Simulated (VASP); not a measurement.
# V (P6_3/mmc) in VASP: single point with PBEsol

Aim: the single point of V with PBEsol.

All numbers are computed with VASP 6.6.1; they aren't measurements. Logs are shortened: lines on timing, memory, paths and dates and some standing lists are left out, and cuts for length are marked.

## Step 1: The cell of the first run

It takes space group P6_3/mmc (No. 194, hexagonal). The conventional cell has a = 2.574 Å, b = 2.574 Å, c = 4.642 Å, α = 90.00°, β = 90.00°, γ = 120.00°. Within 3.4 Å of V (site symmetry -6m2) lie 12 V at 2.57 to 2.76 Å.

This isn't the form of V at room conditions, which is bcc.

## Step 2: Single point, PBEsol

The input, INCAR:

```
PREC = Accurate
ENCUT = 500
EDIFF = 1E-6
ISMEAR = 0
SIGMA = 0.1
LREAL = False
LASPH = True
NELM = 120
ALGO = Normal
ISIF = 2
LWAVE = False
LCHARG = True
GGA = PS
LELF = True
LVHAR = True
NBANDS = 20
GGA_COMPAT = False
```

The input, KPOINTS:

```
Automatic mesh
0
Gamma
  30 30 14
```

The input, POSCAR:

```
V
1.0
    2.5737390466      0.0000000000      0.0000000000
   -1.2868695233      2.2289233971      0.0000000000
    0.0000000000      0.0000000000      4.6419485539
V
2
Direct
    0.3333333333      0.6666666667      0.2500000000
    0.6666666667      0.3333333333      0.7500000000
```

Potentials or basis: VASP PAW PBE potentials, release 64 (V_sv).

On the command line:

```bash
cat potpaw_PBE.64/V_sv/POTCAR > POTCAR
mpirun -np 1 vasp_std > vasp.out
```

OUTCAR:

```text
PREC = Accurate
   ENCUT = 500
   EDIFF = 1E-6
   ISMEAR = 0
   LREAL = False
   LASPH = True
   NELM = 120
   ISIF = 2
   GGA = PS

 ion  position               nearest neighbor table
   1  0.333  0.667  0.250-   2 2.76   2 2.76   2 2.76   2 2.76   2 2.76   2 2.76
   2  0.667  0.333  0.750-   1 2.76   1 2.76   1 2.76   1 2.76   1 2.76   1 2.76

  LATTYP: Found a hexagonal cell.
 ALAT       =     2.5737390466
 C/A-ratio  =     1.8035816646

  Lattice vectors:

 A1 = (   2.5737390466,   0.0000000000,   0.0000000000)
 A2 = (  -1.2868695233,   2.2289233971,   0.0000000000)
 A3 = (   0.0000000000,   0.0000000000,   4.6419485539)

Analysis of symmetry for initial positions (statically):
=====================================================================
 Subroutine PRICEL returns:
 Original cell was already a primitive cell.

 Routine SETGRP: Setting up the symmetry group for a
 hexagonal supercell.

 Subroutine GETGRP returns: Found 24 space group operations
 (whereof 12 operations were pure point group operations)
 out of a pool of 24 trial point group operations.

The static configuration has the point symmetry D_3d.
 The point group associated with its full space group is D_6h.

Analysis of symmetry for dynamics (positions and initial velocities):
=====================================================================
 Subroutine PRICEL returns:
 Original cell was already a primitive cell.

 Routine SETGRP: Setting up the symmetry group for a
 hexagonal supercell.

 Subroutine GETGRP returns: Found 24 space group operations
 (whereof 12 operations were pure point group operations)
 out of a pool of 24 trial point group operations.

The dynamic configuration has the point symmetry D_3d.
 The point group associated with its full space group is D_6h.

 Subroutine INISYM returns: Found 24 space group operations
 (whereof 12 operations are pure point group operations),
 and found     1 'primitive' translations

----------------------------------------------------------------------------------------

                                     Primitive cell

  volume of cell :      26.6293

  direct lattice vectors                    reciprocal lattice vectors
     2.573739047  0.000000000  0.000000000     0.388539779  0.224323546  0.000000000
    -1.286869523  2.228923397  0.000000000     0.000000000  0.448647092  0.000000000
     0.000000000  0.000000000  4.641948554     0.000000000  0.000000000  0.215426774

  length of vectors
[... 81 lines left out ...]
   NELM   =    120;   NELMIN=  2; NELMDL= -5     # of ELM steps
   EDIFF  = 0.1E-05   stopping-criterion for ELM
   LREAL  =      F    real-space projection
   EDIFFG = 0.1E-04   stopping-criterion for IOM
   NSW    =      0    number of steps for IOM
   IBRION =     -1    ionic relax: 0-MD 1-quasi-New 2-CG
   NFREE  =      0    steps in history (QN), initial steepest desc. (CG)
   ISIF   =      2    stress and relaxation
   ISYM   =      2    0-nonsym 1-usesym 2-fastsym
   POTIM  = 0.5000    time-step for ionic-motion
   TEBEG  =    0.0;   TEEND  =   0.0 temperature during run
   PSTRESS=    0.0 pullay stress
   NELECT =      26.0000    total number of electrons
   NUPDOWN=      -1.0000    fix difference up-down
   EMIN   =  10.00;   EMAX   =-10.00  energy-range for DOS
   EFERMI =   0.00;   METHOD = LEGACY
   ISMEAR =     0;   SIGMA  =   0.10  broadening in eV -4-tet -1-fermi 0-gaus
   EFERMI_NEDOS =   21; number of points for ismear=-14 and -15
   IALGO  =     38    algorithm
   IMIX   =      4    mixing-type and parameters
     AMIX     =   0.40;   BMIX     =  1.00
     AMIX_MAG =   1.60;   BMIX_MAG =  1.00
  volume/ion in A,a.u.               =      13.31        89.85
  Fermi-wavevector in a.u.,A,eV,Ry     =   1.624099  3.069103 35.888074  2.637699
  Thomas-Fermi vector in A             =   2.717442
   LORBIT       =      0    0 simple, 1 ext, 2 COOP (PROOUT), +10 PAW based schemes
   GGA     = PS    functional components
   LHFCALC =     F    Hartree Fock is set to
   AEXX    =    0.0000 exact exchange contribution
   IVDW    =     0    specifies the selected vdW correction
   LEPSILON=     F    determine dielectric tensor
   LRPA    =     F    only Hartree local field effects (RPA)
 non-spin polarized calculation
 Gauss-broadening in eV      SIGMA  =   0.10
  energy-cutoff  :      500.00
  volume of cell :       26.63
 maximum number of plane-waves:       695
 NGX is ok and might be reduce to    20

 number of electron      26.0000010 magnetization

 Free energy of the ion-electron system (eV)
  ---------------------------------------------------
  ext. energy  EPLUGINS =         0.00000000
  ---------------------------------------------------
  free energy    TOTEN  =       -18.74065108 eV

  energy without entropy =      -18.72407275  energy(sigma->0) =      -18.73236191

 E-fermi :  10.0713     XC(G=0): -13.1055

 val. band max:       10.0712851104   @ k =   0.2000   0.1333   0.2143
 cond. band min:      10.0737338493   @ k =   0.2000   0.1000   0.2857
 fundamental gap:      0.0024487389
 Fermi energy:        10.0713250334

 k-point     1 :       0.0000    0.0000    0.0000
  band No.  band energies     occupation
      1     -53.6802      2.00000
      2     -53.5477      2.00000
      3     -27.9338      2.00000
      4     -27.1872      2.00000
      5     -27.0560      2.00000
      6     -27.0560      2.00000
[... 541 lines left out ...]
     19      13.1965      0.00000
     20      17.0050      0.00000

 [... further k-points ...]

------------------------ aborting loop because EDIFF is reached ----------------------------------------

  FORCE on cell =-STRESS in cart. coord.  units (eV):
  Direction    XX          YY          ZZ          XY          YZ          ZX
  --------------------------------------------------------------------------------------
  -------------------------------------------------------------------------------------
  Total       -0.0020066     -0.0020066      0.0110719      0.0000000      0.0000000     -0.0000000
  in kB       -0.1207317     -0.1207317      0.6661528      0.0000000      0.0000000     -0.0000000
  external PRESSURE =       0.1415631 kB  Pullay stress =       0.0000000 kB

 VOLUME and BASIS-vectors are now :
 -----------------------------------------------------------------------------
  energy-cutoff  :      500.00
  volume of cell :       26.63
      direct lattice vectors                 reciprocal lattice vectors
     2.573739047  0.000000000  0.000000000     0.388539779  0.224323546  0.000000000
    -1.286869523  2.228923397  0.000000000     0.000000000  0.448647092  0.000000000
     0.000000000  0.000000000  4.641948554     0.000000000  0.000000000  0.215426774

 POSITION                                       TOTAL-FORCE (eV/Angst)
 -----------------------------------------------------------------------------------
     -0.00000      1.48595      1.16049         0.000000     -0.000000      0.000000
      1.28687      0.74297      3.48146        -0.000000      0.000000      0.000000
 -----------------------------------------------------------------------------------
    total drift:                               -0.000000      0.000000     -0.000000

  FREE ENERGIE OF THE ION-ELECTRON SYSTEM (eV)
  ---------------------------------------------------
  free  energy   TOTEN  =       -18.7406510765 eV

  energy  without entropy=      -18.7240727504  energy(sigma->0) =      -18.73236191
```

stdout:

```text
POSCAR found type information on POSCAR V
 POSCAR found :  1 types and       2 ions
 scaLAPACK will be used
 -----------------------------------------------------------------------------
|                                                                             |
|                                                                             |
|     You enforced a specific xc type in the INCAR file but a different       |
|     I HOPE YOU KNOW WHAT YOU ARE DOING!                                     |
|                                                                             |
 -----------------------------------------------------------------------------

 LDA part: xc-table for (Slater+PW92), standard interpolation
 POSCAR, INCAR and KPOINTS ok, starting setup
 FFT: planning ... GRIDC
 FFT: planning ... GRID_SOFT
 FFT: planning ... GRID
 WAVECAR not read
 entering main loop
```

Wall time 3 min (1 thread of Intel Xeon 8259CL, shared host); peak memory 0.38 GiB.

What came out:

- Free energy: -18.7407 eV
- Pressure: 0.0 GPa
- Band gap on the k mesh: zero (bands 13 and 14 overlap by 2.32 eV)

Levels at points of the mesh, in eV from the Fermi level:
```
           k point  band 10  band 11  band 12  band 13  band 14  band 15  band 16  band 17
(0.00, 0.00, 0.00)    -3.54    -0.58    -0.11     0.32     0.32     0.67     0.67     1.88
(0.50, 0.00, 0.00)    -2.96    -2.87    -0.38    -0.16     0.34     0.59     3.12     3.69
(0.00, 0.00, 0.50)    -5.13    -1.05    -1.05     0.36     0.36     0.36     0.36     2.61
(0.50, 0.00, 0.50)    -3.42    -1.90    -1.90     1.70     1.70     1.73     1.73     3.76
```

Caveat: the PAW data sets were made with another functional, which shifts forces and pressure a little.
